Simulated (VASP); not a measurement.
# AgBr in VASP: a series of runs

AgBr is run at these levels: HSE06, HF; tasks: single point.

All numbers are computed with VASP 6.6.1; they aren't measurements. Logs are shortened: lines on timing, memory, paths and dates and some standing lists are left out, and cuts for length are marked.

## 1. The cell of the first run

The typed cell holds 4 atoms: a = 4.092 Å, b = 4.092 Å, c = 5.784 Å, α = 90.00°, β = 89.99°, γ = 90.00°.

## 2. Single point, HSE06

POSCAR reads:

```
AgBr
1.0
    4.0921162106      0.0000000000      0.0414619171
    0.0000000000      4.0919047452      0.0000000000
   -0.0576709922      0.0000000000      5.7835259946
Ag Br
2 2
Direct
    0.7499714259      0.7500000000      0.7499778862
    0.2500285741      0.2500000000      0.2500221138
    0.2499845032      0.2500000000      0.7500035515
    0.7500154968      0.7500000000      0.2499964485
```

INCAR.step1 reads:

```
PREC     = Accurate       # precision mode
ENCUT    = 400            # plane-wave cutoff, eV
EDIFF    = 1E-5           # SCF threshold, eV
ISMEAR   = 0              # smearing method
SIGMA    = 0.01           # smearing width, eV
LREAL    = False          # projectors in reciprocal space
LASPH    = True           # aspherical terms in the spheres
NELM     = 120            # most SCF steps
ALGO     = Normal         # electronic algorithm
ISIF     = 2              # what is computed and relaxed
LWAVE    = True           # write WAVECAR
LCHARG   = False          # write CHGCAR
GGA      = PE             # functional
NBANDS   = 26             # bands
GGA_COMPAT= False        
KPAR     = 4
```

INCAR.step2 reads:

```
PREC     = Accurate       # precision mode
ENCUT    = 400            # plane-wave cutoff, eV
EDIFF    = 1E-6           # SCF threshold, eV
ISMEAR   = 0              # smearing method
SIGMA    = 0.01           # smearing width, eV
LREAL    = False          # projectors in reciprocal space
LASPH    = True           # aspherical terms in the spheres
NELM     = 120            # most SCF steps
ALGO     = Normal         # electronic algorithm
ISIF     = 2              # what is computed and relaxed
LWAVE    = False          # write WAVECAR
LCHARG   = False          # write CHGCAR
GGA      = PE             # functional
LHFCALC  = True           # exact exchange
HFSCREEN = 0.2079         # screening, 1/A
PRECFOCK = Normal       
ISTART   = 1            
NBANDS   = 26             # bands
GGA_COMPAT= False        
KPAR     = 4
```

KPOINTS reads:

```
Automatic mesh
0
Gamma
  4 4 4
```

Potentials or basis: VASP PAW PBE potentials, release 64 (Ag, Br).

Command:

```
$ cat potpaw_PBE.64/Ag/POTCAR potpaw_PBE.64/Br/POTCAR > POTCAR
$ cp INCAR.step1 INCAR
$ mpirun -np 4 vasp_std > vasp.out
$ cp INCAR.step2 INCAR
$ mpirun -np 4 vasp_std > vasp.out
```

OUTCAR:

```text
PREC = Accurate
   ENCUT = 400
   EDIFF = 1E-6
   ISMEAR = 0
   LREAL = False
   LASPH = True
   NELM = 120
   ISIF = 2
   GGA = PE
   LHFCALC = True
   HFSCREEN = 0.2079
   PRECFOCK = Normal
   ISTART = 1

 ion  position               nearest neighbor table
   1  0.750  0.750  0.750-   4 2.89   4 2.89   3 2.89   3 2.89   3 2.89   3 2.89
   2  0.250  0.250  0.250-   3 2.89   3 2.89   4 2.89   4 2.89   4 2.89   4 2.89
   3  0.250  0.250  0.750-   2 2.89   2 2.89   1 2.89   1 2.89   1 2.89   1 2.89
   4  0.750  0.750  0.250-   1 2.89   1 2.89   2 2.89   2 2.89   2 2.89   2 2.89

  LATTYP: Found a simple monoclinic cell.
 ALAT       =     4.0923262543
 B/A-ratio  =     0.9998970001
 C/A-ratio  =     1.4133314804
 COS(beta)  =    -0.0001605320

  Lattice vectors:

 A1 = (   4.0921162106,   0.0000000000,   0.0414619171)
 A2 = (   0.0000000000,  -4.0919047452,   0.0000000000)
 A3 = (   0.0576709922,   0.0000000000,  -5.7835259946)

Analysis of symmetry for initial positions (statically):
=====================================================================
 Subroutine PRICEL returns:
 Original cell was already a primitive cell.

 Routine SETGRP: Setting up the symmetry group for a
 simple monoclinic supercell.

 Subroutine GETGRP returns: Found  4 space group operations
 (whereof  2 operations were pure point group operations)
 out of a pool of  4 trial point group operations.

The static configuration has the point symmetry S_2 .
 The point group associated with its full space group is C_2h.

Analysis of symmetry for dynamics (positions and initial velocities):
=====================================================================
 Subroutine PRICEL returns:
 Original cell was already a primitive cell.

 Routine SETGRP: Setting up the symmetry group for a
 simple monoclinic supercell.

 Subroutine GETGRP returns: Found  4 space group operations
 (whereof  2 operations were pure point group operations)
 out of a pool of  4 trial point group operations.

The dynamic configuration has the point symmetry S_2 .
 The point group associated with its full space group is C_2h.

 Subroutine INISYM returns: Found  4 space group operations
 (whereof  2 operations are pure point group operations),
 and found     1 'primitive' translations

[... 104 lines left out ...]
   ISIF   =      2    stress and relaxation
   ISYM   =      3    0-nonsym 1-usesym 2-fastsym
   POTIM  = 0.5000    time-step for ionic-motion
   TEBEG  =    0.0;   TEEND  =   0.0 temperature during run
   PSTRESS=    0.0 pullay stress
   NELECT =      36.0000    total number of electrons
   NUPDOWN=      -1.0000    fix difference up-down
   EMIN   =  10.00;   EMAX   =-10.00  energy-range for DOS
   EFERMI =   0.00;   METHOD = LEGACY
   ISMEAR =     0;   SIGMA  =   0.01  broadening in eV -4-tet -1-fermi 0-gaus
   EFERMI_NEDOS =   21; number of points for ismear=-14 and -15
   IALGO  =     38    algorithm
   IMIX   =      1    mixing-type and parameters
     AMIX     =   0.40;   BMIX     =  1.00
     AMIX_MAG =   1.60;   BMIX_MAG =  1.00
  volume/ion in A,a.u.               =      24.21       163.40
  Fermi-wavevector in a.u.,A,eV,Ry     =   1.177079  2.224357 18.851079  1.385515
  Thomas-Fermi vector in A             =   2.313432
   LORBIT       =      0    0 simple, 1 ext, 2 COOP (PROOUT), +10 PAW based schemes
   GGA     = PE    functional components
   LHFCALC =     T    Hartree Fock is set to
   PRECFOCK=normal    Normal, Fast or Accurate (Low or Medium for compatibility)
   ENCUT4O =  -1.0   cutoff for four orbital integrals eV
   NKREDX  =     1    reduce k-point grid by
   NKREDY  =     1    reduce k-point grid by
   NKREDZ  =     1    reduce k-point grid by
   AEXX    =    0.2500 exact exchange contribution
   HFSCREEN=    0.2079 screening length (either q_TF or 0.3 A-1)
   HFSCREENC=   0.2079 screening length for correlation (either q_TF or 0.3 A-1)
   ENCUTFOCK=  -1.0 apply spherical cutoff to Coloumb kernel
   IVDW    =     0    specifies the selected vdW correction
   LEPSILON=     F    determine dielectric tensor
   LRPA    =     F    only Hartree local field effects (RPA)
 non-spin polarized calculation
 Gauss-broadening in eV      SIGMA  =   0.01
  energy-cutoff  :      400.00
  volume of cell :       96.85
 maximum number of plane-waves:      1772
 NGX is ok and might be reduce to    28
  NGX = 24; NGY = 24; NGZ = 30

 number of electron      36.0000001 magnetization

 Free energy of the ion-electron system (eV)
  ---------------------------------------------------
  ext. energy  EPLUGINS =         0.00000000
  ---------------------------------------------------
  free energy    TOTEN  =       -12.18979362 eV

  energy without entropy =      -12.18979362  energy(sigma->0) =      -12.18979362

 E-fermi :   2.4899     XC(G=0):  -8.0443

 val. band max:        2.4207149259   @ k =   0.5000   0.0000   0.5000
 cond. band min:       4.4261636640   @ k =   0.0000   0.0000   0.0000
 fundamental gap:      2.0054487381
 Fermi energy:         2.4898579155

 k-point     1 :       0.0000    0.0000    0.0000
  band No.  band energies     occupation
      1     -13.5290      2.00000
      2     -13.0320      2.00000
      3      -1.7694      2.00000
      4      -1.0464      2.00000
      5      -0.8370      2.00000
      6      -0.8367      2.00000
[... 685 lines left out ...]
     25      10.6617      0.00000
     26      10.6622      0.00000

 [... further k-points ...]

------------------------ aborting loop because EDIFF is reached ----------------------------------------

  FORCE on cell =-STRESS in cart. coord.  units (eV):
  Direction    XX          YY          ZZ          XY          YZ          ZX
  --------------------------------------------------------------------------------------
  -------------------------------------------------------------------------------------
  Total        0.4527474      0.4535860      0.3461777      0.0000000      0.0000000      0.0003274
  in kB        7.4895631      7.5034362      5.7266363      0.0000000      0.0000000      0.0054168
  external PRESSURE =       6.9065452 kB  Pullay stress =       0.0000000 kB

 VOLUME and BASIS-vectors are now :
 -----------------------------------------------------------------------------
  energy-cutoff  :      400.00
  volume of cell :       96.85
      direct lattice vectors                 reciprocal lattice vectors
     4.092116211  0.000000000  0.041461917     0.244347649  0.000000000  0.002436536
     0.000000000  4.091904745  0.000000000     0.000000000  0.244384966  0.000000000
    -0.057670992  0.000000000  5.783525995    -0.001751721  0.000000000  0.172887435

 POSITION                                       TOTAL-FORCE (eV/Angst)
 -----------------------------------------------------------------------------------
      3.02572      3.06893      4.36861         0.000048     -0.000000      0.000176
      1.00873      1.02298      1.45638        -0.000048      0.000000     -0.000176
      0.97971      1.02298      4.34803        -0.000011     -0.000000      0.000128
      3.05473      3.06893      1.47696         0.000011      0.000000     -0.000128
 -----------------------------------------------------------------------------------
    total drift:                                0.000000     -0.000000      0.000000

  FREE ENERGIE OF THE ION-ELECTRON SYSTEM (eV)
  ---------------------------------------------------
  free  energy   TOTEN  =       -12.1897936171 eV

  energy  without entropy=      -12.1897936171  energy(sigma->0) =      -12.18979362
```

OSZICAR.step1:

```text
N       E                     dE             d eps       ncg     rms          rms(c)
DAV:   1     0.194905508245E+03    0.19491E+03   -0.14779E+04  1560   0.102E+03
DAV:   2    -0.579935494698E+00   -0.19549E+03   -0.18655E+03  1826   0.238E+02
DAV:   3    -0.101412935079E+02   -0.95614E+01   -0.95097E+01  1784   0.533E+01
DAV:   4    -0.102143947005E+02   -0.73101E-01   -0.73061E-01  1724   0.522E+00
DAV:   5    -0.102149327936E+02   -0.53809E-03   -0.53808E-03  1698   0.443E-01    0.787E+00
DAV:   6    -0.998138111052E+01    0.23355E+00   -0.46947E-01  1652   0.724E+00    0.525E+00
DAV:   7    -0.997548100207E+01    0.59001E-02   -0.18631E-01  1590   0.235E+00    0.170E+00
DAV:   8    -0.997465589389E+01    0.82511E-03   -0.12479E-02  1602   0.105E+00    0.319E-01
DAV:   9    -0.997465511234E+01    0.78155E-06   -0.27663E-03  1654   0.421E-01    0.447E-02
DAV:  10    -0.997470006589E+01   -0.44954E-04   -0.10597E-04  1628   0.112E-01    0.289E-02
DAV:  11    -0.997472045610E+01   -0.20390E-04   -0.31638E-05  1464   0.378E-02    0.936E-03
DAV:  12    -0.997472020596E+01    0.25014E-06   -0.30160E-06   802   0.200E-02
   1 F= -.99747202E+01 E0= -.99747202E+01  d E =-.608548E-57
```

Run time: 13 min. Hardware: 4 MPI ranks of Intel Xeon 6975P-C (Granite Rapids), shared host; peak memory 0.32 GiB.

Results:

- Free energy: -12.1898 eV
- Pressure: 0.7 GPa
- Band gap on the k mesh: 2.01 eV

Stress tensor (GPa, compression positive):
```
0.75 0.00 0.00
0.00 0.75 0.00
0.00 0.00 0.57
```

Caveat: the PAW data sets were made with another functional, which shifts forces and pressure a little. A k mesh can miss the band edges.

(Continued in part 2 of 2.)
